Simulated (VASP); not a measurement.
# N2 in VASP: single point with PBE0

Aim: the single point of N2 with PBE0.

Program: VASP 6.6.1. These are calculated values, not measurements. Logs are shortened: lines on timing, memory, paths and dates and some standing lists are left out, and cuts for length are marked.

**1. The cell of the first run**

The cell holds a molecule in a box, 2 atoms: a = 11.000 Å, b = 11.500 Å, c = 12.000 Å, α = 90.00°, β = 90.00°, γ = 90.00°.

**2. Single point, PBE0**

File POSCAR:

```
N
1.0
   11.0000000000      0.0000000000      0.0000000000
    0.0000000000     11.5000000000      0.0000000000
    0.0000000000      0.0000000000     12.0000000000
N
2
Direct
    0.5000000000      0.5000000000      0.4546528999
    0.5000000000      0.5000000000      0.5478471001
```

File INCAR.step1:

```
SYSTEM = N
PREC = Accurate
ENCUT = 520
EDIFF = 1E-5
ISMEAR = 0
SIGMA = 0.01
LREAL = .FALSE.
LASPH = .TRUE.
NELM = 120
ALGO = Normal
ISIF = 2
LWAVE = .TRUE.
LCHARG = .FALSE.
NBANDS = 12
GGA = PE
GGA_COMPAT = .FALSE.
NELMDL = -8
```

File INCAR.step2:

```
SYSTEM = N
PREC = Accurate
ENCUT = 520
EDIFF = 1E-6
ISMEAR = 0
SIGMA = 0.01
LREAL = .FALSE.
LASPH = .TRUE.
NELM = 120
ALGO = Normal
ISIF = 2
LWAVE = .FALSE.
LCHARG = .FALSE.
GGA = PE
LHFCALC = .TRUE.
AEXX = 0.25
PRECFOCK = Normal
NBANDS = 12
ISTART = 1
GGA_COMPAT = .FALSE.
```

File KPOINTS:

```
regular mesh
0
G
  1 1 1
  0 0 0
```

Potentials or basis: VASP PAW PBE potentials, release 64 (N).

Started as:

```console
$ cat potpaw_PBE.64/N/POTCAR > POTCAR
$ cp INCAR.step1 INCAR
$ mpirun -np 1 vasp_gam > vasp.out
$ cp INCAR.step2 INCAR
$ mpirun -np 1 vasp_gam > vasp.out
```

OUTCAR:

```text
SYSTEM = N
   PREC = Accurate
   ENCUT = 520
   EDIFF = 1E-6
   ISMEAR = 0
   LREAL = .FALSE.
   LASPH = .TRUE.
   NELM = 120
   ISIF = 2
   GGA = PE
   LHFCALC = .TRUE.
   AEXX = 0.25
   PRECFOCK = Normal
   ISTART = 1

 ion  position               nearest neighbor table
   1  0.500  0.500  0.455-   2 1.12
   2  0.500  0.500  0.548-   1 1.12

  LATTYP: Found a simple orthorhombic cell.
 ALAT       =    11.0000000000
 B/A-ratio  =     1.0454545455
 C/A-ratio  =     1.0909090909

  Lattice vectors:

 A1 = (  11.0000000000,   0.0000000000,   0.0000000000)
 A2 = (   0.0000000000,  11.5000000000,   0.0000000000)
 A3 = (   0.0000000000,   0.0000000000,  12.0000000000)

Analysis of symmetry for initial positions (statically):
=====================================================================
 Subroutine PRICEL returns:
 Original cell was already a primitive cell.

 Routine SETGRP: Setting up the symmetry group for a
 simple orthorhombic supercell.

 Subroutine GETGRP returns: Found  8 space group operations
 (whereof  4 operations were pure point group operations)
 out of a pool of  8 trial point group operations.

The static configuration has the point symmetry C_2v.
 The point group associated with its full space group is D_2h.

Analysis of symmetry for dynamics (positions and initial velocities):
=====================================================================
 Subroutine PRICEL returns:
 Original cell was already a primitive cell.

 Routine SETGRP: Setting up the symmetry group for a
 simple orthorhombic supercell.

 Subroutine GETGRP returns: Found  8 space group operations
 (whereof  4 operations were pure point group operations)
 out of a pool of  8 trial point group operations.

The dynamic configuration has the point symmetry C_2v.
 The point group associated with its full space group is D_2h.

 Subroutine INISYM returns: Found  8 space group operations
 (whereof  4 operations are pure point group operations),
 and found     1 'primitive' translations

----------------------------------------------------------------------------------------

                                     Primitive cell

  volume of cell :    1518.0000

[... 66 lines left out ...]
   EDIFFG = 0.1E-04   stopping-criterion for IOM
   NSW    =      0    number of steps for IOM
   IBRION =     -1    ionic relax: 0-MD 1-quasi-New 2-CG
   NFREE  =      0    steps in history (QN), initial steepest desc. (CG)
   ISIF   =      2    stress and relaxation
   ISYM   =      3    0-nonsym 1-usesym 2-fastsym
   POTIM  = 0.5000    time-step for ionic-motion
   TEBEG  =    0.0;   TEEND  =   0.0 temperature during run
   PSTRESS=    0.0 pullay stress
   NELECT =      10.0000    total number of electrons
   NUPDOWN=      -1.0000    fix difference up-down
   EMIN   =  10.00;   EMAX   =-10.00  energy-range for DOS
   EFERMI =   0.00;   METHOD = LEGACY
   ISMEAR =     0;   SIGMA  =   0.01  broadening in eV -4-tet -1-fermi 0-gaus
   EFERMI_NEDOS =   21; number of points for ismear=-14 and -15
   IALGO  =     38    algorithm
   IMIX   =      1    mixing-type and parameters
     AMIX     =   0.40;   BMIX     =  1.00
     AMIX_MAG =   1.60;   BMIX_MAG =  1.00
  volume/ion in A,a.u.               =     759.00      5121.98
  Fermi-wavevector in a.u.,A,eV,Ry     =   0.306891  0.579940  1.281426  0.094182
  Thomas-Fermi vector in A             =   1.181261
   LORBIT       =      0    0 simple, 1 ext, 2 COOP (PROOUT), +10 PAW based schemes
   GGA     = PE    functional components
   LHFCALC =     T    Hartree Fock is set to
   PRECFOCK=normal    Normal, Fast or Accurate (Low or Medium for compatibility)
   ENCUT4O =  -1.0   cutoff for four orbital integrals eV
   NKREDX  =     1    reduce k-point grid by
   NKREDY  =     1    reduce k-point grid by
   NKREDZ  =     1    reduce k-point grid by
   AEXX    =    0.2500 exact exchange contribution
   HFSCREEN=    0.0000 screening length (either q_TF or 0.3 A-1)
   HFSCREENC=   0.0000 screening length for correlation (either q_TF or 0.3 A-1)
   ENCUTFOCK=  -1.0 apply spherical cutoff to Coloumb kernel
   IVDW    =     0    specifies the selected vdW correction
   LEPSILON=     F    determine dielectric tensor
   LRPA    =     F    only Hartree local field effects (RPA)
 non-spin polarized calculation
 Gauss-broadening in eV      SIGMA  =   0.01
  energy-cutoff  :      520.00
  volume of cell :     1518.00
 maximum number of plane-waves:     20458
 NGX is ok and might be reduce to    84

 number of electron      10.0000000 magnetization

 Free energy of the ion-electron system (eV)
  ---------------------------------------------------
  ext. energy  EPLUGINS =         0.00000000
  ---------------------------------------------------
  free energy    TOTEN  =       -21.67607298 eV

  energy without entropy =      -21.67607298  energy(sigma->0) =      -21.67607298

 E-fermi : -11.9409     XC(G=0):  -0.3318

 val. band max:      -12.0384684005   @ k =   0.0000   0.0000   0.0000
 cond. band min:      -0.7842251025   @ k =   0.0000   0.0000   0.0000
 fundamental gap:     11.2542432980
 Fermi energy:       -11.9409064855

 k-point     1 :       0.0000    0.0000    0.0000
  band No.  band energies     occupation
      1     -31.2156      2.00000
      2     -15.6851      2.00000
      3     -12.9527      2.00000
      4     -12.9524      2.00000
      5     -12.0385      2.00000
      6      -0.7842      0.00000
      7      -0.7837      0.00000
      8      -0.0531      0.00000
      9       0.9480      0.00000
     10       0.9590      0.00000
     11       1.0150      0.00000
     12       1.1109      0.00000

------------------------ aborting loop because EDIFF is reached ----------------------------------------

  FORCE on cell =-STRESS in cart. coord.  units (eV):
  Direction    XX          YY          ZZ          XY          YZ          ZX
  --------------------------------------------------------------------------------------
  -------------------------------------------------------------------------------------
  Total       -0.0769875     -0.0791780     -2.9101178      0.0000000      0.0000000      0.0000000
  in kB       -0.0812566     -0.0835687     -3.0714920      0.0000000      0.0000000      0.0000000
  external PRESSURE =      -1.0787724 kB  Pullay stress =       0.0000000 kB

 VOLUME and BASIS-vectors are now :
 -----------------------------------------------------------------------------
  energy-cutoff  :      520.00
  volume of cell :     1518.00
      direct lattice vectors                 reciprocal lattice vectors
    11.000000000  0.000000000  0.000000000     0.090909091  0.000000000  0.000000000
     0.000000000 11.500000000  0.000000000     0.000000000  0.086956522  0.000000000
     0.000000000  0.000000000 12.000000000     0.000000000  0.000000000  0.083333333

 POSITION                                       TOTAL-FORCE (eV/Angst)
 -----------------------------------------------------------------------------------
      5.50000      5.75000      5.45583         0.000000      0.000000      2.496702
      5.50000      5.75000      6.57417         0.000000      0.000000     -2.496702
 -----------------------------------------------------------------------------------
    total drift:                                0.000000     -0.000000      0.000047

  FREE ENERGIE OF THE ION-ELECTRON SYSTEM (eV)
  ---------------------------------------------------
  free  energy   TOTEN  =       -21.6760729756 eV

  energy  without entropy=      -21.6760729756  energy(sigma->0) =      -21.67607298
```

It took 3.5 min on 1 thread of Intel Xeon 8481C, shared host; peak memory 1.1 GiB.

What came out:

```yaml
Free_energy: -21.6761 eV
Largest_force: 2.497 eV/Å
Gap_between_the_frontier_levels: 11.25 eV
```

Forces on the atoms (eV/Å):
```
N    0.000  0.000  2.497
N    0.000  0.000 -2.497
```

Levels at points of the mesh, in eV from the valence-band top:
```tsv
k point	band 2	band 3	band 4	band 5	band 6	band 7	band 8	band 9
(0.00, 0.00, 0.00)	-3.65	-0.91	-0.91	0.00	11.25	11.25	11.99	12.99
```

Caveat: the standard files for N, O and F lose accuracy on very short bonds; the PAW data sets were made with another functional, which shifts forces and pressure a little.
